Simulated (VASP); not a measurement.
# BiTe (R-3m) in VASP: notebook, part 2 of 2

VASP 6.6.1.

## 4. Electric field gradients, r2SCAN (35.07 Å³/atom)

POSCAR reads:

```
BiTe
1.0
    2.4545891627      1.4171577138      3.3609455389
   -2.4545891627      1.4171577138      3.3609455389
    0.0000000000     -2.8343154277      3.3609455389
Bi Te
1 1
Direct
    0.5000000000      0.5000000000      0.5000000000
    0.0000000000      0.0000000000      0.0000000000
```

INCAR.step1 reads:

```
SYSTEM = BiTe
ALGO     = Normal         ! electronic algorithm
EDIFF    = 1E-4           ! SCF threshold, eV
ENCUT    = 520            ! plane-wave cutoff, eV
GGA      = PE             ! functional
ISMEAR   = -1             ! smearing method
LASPH    = .TRUE.         ! aspherical terms in the spheres
LCHARG   = .FALSE.        ! write CHGCAR
LREAL    = .FALSE.        ! projectors in reciprocal space
LWAVE    = .TRUE.         ! write WAVECAR
NBANDS   = 18             ! bands
NELM     = 80             ! most SCF steps
PREC     = Accurate       ! precision mode
SIGMA    = 0.03           ! smearing width, eV
```

INCAR.step2 reads:

```
SYSTEM = BiTe
ALGO     = Normal         ! electronic algorithm
EDIFF    = 1E-8           ! SCF threshold, eV
ENCUT    = 520            ! plane-wave cutoff, eV
ISIF     = 2              ! what is computed and relaxed
ISMEAR   = -1             ! smearing method
ISTART   = 1            
LASPH    = .TRUE.         ! aspherical terms in the spheres
LCHARG   = .FALSE.        ! write CHGCAR
LEFG     = .TRUE.       
LMIXTAU  = .TRUE.       
LREAL    = .FALSE.        ! projectors in reciprocal space
LWAVE    = .FALSE.        ! write WAVECAR
METAGGA  = R2SCAN         ! meta-GGA
NBANDS   = 18             ! bands
NELM     = 80             ! most SCF steps
PREC     = Accurate       ! precision mode
SIGMA    = 0.03           ! smearing width, eV
```

KPOINTS reads:

```
k-points
0
G
  11 11 11
  0 0 0
```

Potentials or basis: VASP PAW PBE potentials, release 64 (Bi_d, Te).

Run with:

```
$ cat potpaw_PBE.64/Bi_d/POTCAR potpaw_PBE.64/Te/POTCAR > POTCAR
$ cp INCAR.step1 INCAR
$ mpirun -np 1 vasp_std > vasp.out
$ cp INCAR.step2 INCAR
$ mpirun -np 1 vasp_std > vasp.out
```

OUTCAR:

```text
SYSTEM = BiTe
   EDIFF = 1E-8
   ENCUT = 520
   ISIF = 2
   ISMEAR = -1
   ISTART = 1
   LASPH = .TRUE.
   LREAL = .FALSE.
   METAGGA = R2SCAN
   NELM = 80
   PREC = Accurate

 ion  position               nearest neighbor table
   1  0.500  0.500  0.500-   2 3.30   2 3.30   2 3.30   2 3.30   2 3.30   2 3.30
   2  0.000  0.000  0.000-   1 3.30   1 3.30   1 3.30   1 3.30   1 3.30   1 3.30

  LATTYP: Found a trigonal (rhomboedric) cell.
 ALAT       =     4.3965098497
 COS(alpha) =     0.3765932224

  Lattice vectors:

 A1 = (   2.4545891627,   1.4171577138,   3.3609455389)
 A2 = (  -2.4545891627,   1.4171577138,   3.3609455389)
 A3 = (   0.0000000000,  -2.8343154277,   3.3609455389)

Analysis of symmetry for initial positions (statically):
=====================================================================
 Subroutine PRICEL returns:
 Original cell was already a primitive cell.

 Routine SETGRP: Setting up the symmetry group for a
 trigonal (rhombohedral) supercell.

 Subroutine GETGRP returns: Found 12 space group operations
 (whereof 12 operations were pure point group operations)
 out of a pool of 12 trial point group operations.

The static configuration has the point symmetry D_3d.

Analysis of symmetry for dynamics (positions and initial velocities):
=====================================================================
 Subroutine PRICEL returns:
 Original cell was already a primitive cell.

 Routine SETGRP: Setting up the symmetry group for a
 trigonal (rhombohedral) supercell.

 Subroutine GETGRP returns: Found 12 space group operations
 (whereof 12 operations were pure point group operations)
 out of a pool of 12 trial point group operations.

The dynamic configuration has the point symmetry D_3d.

 Subroutine INISYM returns: Found 12 space group operations
 (whereof 12 operations are pure point group operations),
 and found     1 'primitive' translations

----------------------------------------------------------------------------------------

                                     Primitive cell

  volume of cell :      70.1471

  direct lattice vectors                    reciprocal lattice vectors
     2.454589163  1.417157714  3.360945539     0.203700076  0.117606294  0.099178439
    -2.454589163  1.417157714  3.360945539    -0.203700076  0.117606294  0.099178439
     0.000000000 -2.834315428  3.360945539     0.000000000 -0.235212588  0.099178439

  length of vectors
     4.396509850  4.396509850  4.396509850     0.255267163  0.255267163  0.255267163

  position of ions in fractional coordinates (direct lattice)
     0.500000000  0.500000000  0.500000000
     0.000000000  0.000000000  0.000000000

  ion indices of the primitive-cell ions
   primitive index   ion index
                 1           1
                 2           2

----------------------------------------------------------------------------------------

 KPOINTS: k-points

Automatic generation of k-mesh.
 Grid dimensions read from file:
 generate k-points for:   11   11   11
[... 71 lines left out ...]
   ISYM   =      2    0-nonsym 1-usesym 2-fastsym
   POTIM  = 0.5000    time-step for ionic-motion
   TEBEG  =    0.0;   TEEND  =   0.0 temperature during run
   PSTRESS=    0.0 pullay stress
   NELECT =      21.0000    total number of electrons
   NUPDOWN=      -1.0000    fix difference up-down
   EMIN   =  10.00;   EMAX   =-10.00  energy-range for DOS
   EFERMI =   0.00;   METHOD = LEGACY
   ISMEAR =    -1;   SIGMA  =   0.03  broadening in eV -4-tet -1-fermi 0-gaus
   EFERMI_NEDOS =   21; number of points for ismear=-14 and -15
   IALGO  =     38    algorithm
   IMIX   =      4    mixing-type and parameters
     AMIX     =   0.40;   BMIX     =  1.00
     AMIX_MAG =   1.60;   BMIX_MAG =  1.00
  volume/ion in A,a.u.               =      35.07       236.69
  Fermi-wavevector in a.u.,A,eV,Ry     =   1.095161  2.069554 16.318527  1.199378
  Thomas-Fermi vector in A             =   2.231480
   LORBIT       =      0    0 simple, 1 ext, 2 COOP (PROOUT), +10 PAW based schemes
   METAGGA = R2SCAN    functional components
   LHFCALC =     F    Hartree Fock is set to
   AEXX    =    0.0000 exact exchange contribution
   IVDW    =     0    specifies the selected vdW correction
   LEPSILON=     F    determine dielectric tensor
   LRPA    =     F    only Hartree local field effects (RPA)
 non-spin polarized calculation
  energy-cutoff  :      520.00
  volume of cell :       70.15
 maximum number of plane-waves:      1904
 NGX is ok and might be reduce to    36

 number of electron      21.0000000 magnetization

 Free energy of the ion-electron system (eV)
  ---------------------------------------------------
  ext. energy  EPLUGINS =         0.00000000
  ---------------------------------------------------
  free energy    TOTEN  =       -84.01023928 eV

  energy without entropy =      -84.00691234  energy(sigma->0) =      -84.00857581

 E-fermi :   6.1534     XC(G=0):  -9.8497

 val. band max:        6.1375388954   @ k =   0.2727   0.0909   0.0909
 cond. band min:       6.1577390988   @ k =  -0.1818   0.1818   0.0000
 fundamental gap:      0.0202002035
 Fermi energy:         6.1533646382

 k-point     1 :       0.0000    0.0000    0.0000
  band No.  band energies     occupation
      1     -17.8369      2.00000
      2     -17.8369      2.00000
      3     -17.8171      2.00000
      4     -17.8171      2.00000
      5     -17.8007      2.00000
      6      -7.6891      2.00000
[... 481 lines left out ...]
      5     -17.7994      2.00000
      6      -6.9732      2.00000
[... 10 lines left out ...]
     17      14.0924      0.00000
     18      15.1069      0.00000

 [... further k-points ...]

------------------------ aborting loop because EDIFF is reached ----------------------------------------

  FORCE on cell =-STRESS in cart. coord.  units (eV):
  Direction    XX          YY          ZZ          XY          YZ          ZX
  --------------------------------------------------------------------------------------
  -------------------------------------------------------------------------------------
  Total       -1.2255065     -1.2255065     -0.9061104      0.0000000      0.0000000      0.0000000
  in kB      -27.9908748    -27.9908748    -20.6957893      0.0000000      0.0000000      0.0000000
  external PRESSURE =     -25.5591796 kB  Pullay stress =       0.0000000 kB

 VOLUME and BASIS-vectors are now :
 -----------------------------------------------------------------------------
  energy-cutoff  :      520.00
  volume of cell :       70.15
      direct lattice vectors                 reciprocal lattice vectors
     2.454589163  1.417157714  3.360945539     0.203700076  0.117606294  0.099178439
    -2.454589163  1.417157714  3.360945539    -0.203700076  0.117606294  0.099178439
     0.000000000 -2.834315428  3.360945539     0.000000000 -0.235212588  0.099178439

 POSITION                                       TOTAL-FORCE (eV/Angst)
 -----------------------------------------------------------------------------------
      0.00000     -0.00000      5.04142        -0.000000      0.000000     -0.000000
      0.00000      0.00000      0.00000         0.000000     -0.000000      0.000000
 -----------------------------------------------------------------------------------
    total drift:                               -0.000000     -0.000000      0.000000

  FREE ENERGIE OF THE ION-ELECTRON SYSTEM (eV)
  ---------------------------------------------------
  free  energy   TOTEN  =       -84.0102392849 eV

  energy  without entropy=      -84.0069123406  energy(sigma->0) =      -84.00857581

 Electric field gradients (V/A^2)
---------------------------------------------------------------------
 ion       V_xx      V_yy      V_zz      V_xy      V_xz      V_yz
---------------------------------------------------------------------
   1      96.226    96.226  -192.452    -0.000    -0.000     0.000
   2      71.195    71.195  -142.391     0.000    -0.000     0.000
---------------------------------------------------------------------

 Electric field gradients after diagonalization (V/A^2)
 (convention: |V_zz| > |V_xx| > |V_yy|)
----------------------------------------------------------------------
 ion       V_xx      V_yy      V_zz     asymmetry (V_yy - V_xx)/ V_zz
----------------------------------------------------------------------
   1      96.226    96.226  -192.452       0.000
   2      71.195    71.195  -142.391       0.000
----------------------------------------------------------------------

           NMR quadrupolar parameters

 Cq : quadrupolar parameter    Cq=e*Q*V_zz/h
 eta: asymmetry parameters     (V_yy - V_xx)/ V_zz
 Q  : nuclear electric quadrupole moment in mb (millibarn)
----------------------------------------------------------------------
 ion       Cq(MHz)       eta       Q (mb)
----------------------------------------------------------------------
   1      -0.465       0.000       1.000
   2      -0.344       0.000       1.000
----------------------------------------------------------------------
```

Wall time 4.7 min (1 thread of Intel Xeon 6975P-C (Granite Rapids), shared host); peak memory 0.34 GiB.

What came out:

* Free energy: -84.0102 eV
* Pressure: -2.6 GPa
* Band gap on the k mesh: zero (an odd number of electrons rules out a gap without spin polarisation)
* Largest electric field gradient by atom: Bi -192.5; Te -142.4 V/Å²

Stress tensor (GPa, compression positive):
```
-2.80  0.00  0.00
 0.00 -2.80  0.00
 0.00  0.00 -2.07
```

Levels at points of the mesh, in eV from the Fermi level:
| k point | band 6 | band 7 | band 8 | band 9 | band 10 | band 11 | band 12 | band 13 | band 14 | band 15 |
| --- | --- | --- | --- | --- | --- | --- | --- | --- | --- | --- |
| (0.00, 0.00, 0.00) | -13.84 | -8.62 | -3.06 | -3.06 | -1.77 | 1.80 | 2.53 | 2.53 | 4.49 | 4.49 |

Electric field gradients, principal values (V/Å²):
```tsv
atom	least	middle	greatest (by size)
1 Bi	96.226	96.226	-192.452
2 Te	71.195	71.195	-142.391
```

Caveat: without QUAD_EFG the Cq values of the log hold for a quadrupole moment of 1 mb, not for the nuclei; the PAW data sets were made with another functional, which shifts forces and pressure a little; spin-orbit coupling is left out, which moves the levels of the heavy elements; an odd number of electrons without spin polarisation forces a metal; a magnetic or distorted state may lie lower.

## 5. The runs side by side

```csv
level,cell,gap on the mesh (eV),pressure (GPa)
PBEsol,"a = 4.397 Å, angles 67.9°, 2 atoms",none,-4.1
r2SCAN,"a = 4.310 Å, angles 67.9°, 2 atoms",none,0.2
r2SCAN,"a = 4.397 Å, angles 67.9°, 2 atoms",none,-2.6
```

Alike in all rows: task electric field gradients; potentials or basis VASP PAW PBE potentials, release 64 (Bi_d, Te); no spin polarisation; k mesh 11 × 11 × 11; cutoff (eV) 520; smearing fermi-dirac 0.03 eV.

Caveats: the PAW data sets were made with another functional, which shifts forces and pressure a little; spin-orbit coupling is left out, which moves the levels of the heavy elements; an odd number of electrons without spin polarisation forces a metal; a magnetic or distorted state may lie lower; the cell stands under tension (at least some runs).

Total energies depend on the potentials used, so only differences within one code and one set of settings carry meaning.

The gap in the log of VASP goes by the Fermi energy; the results here count the filled bands.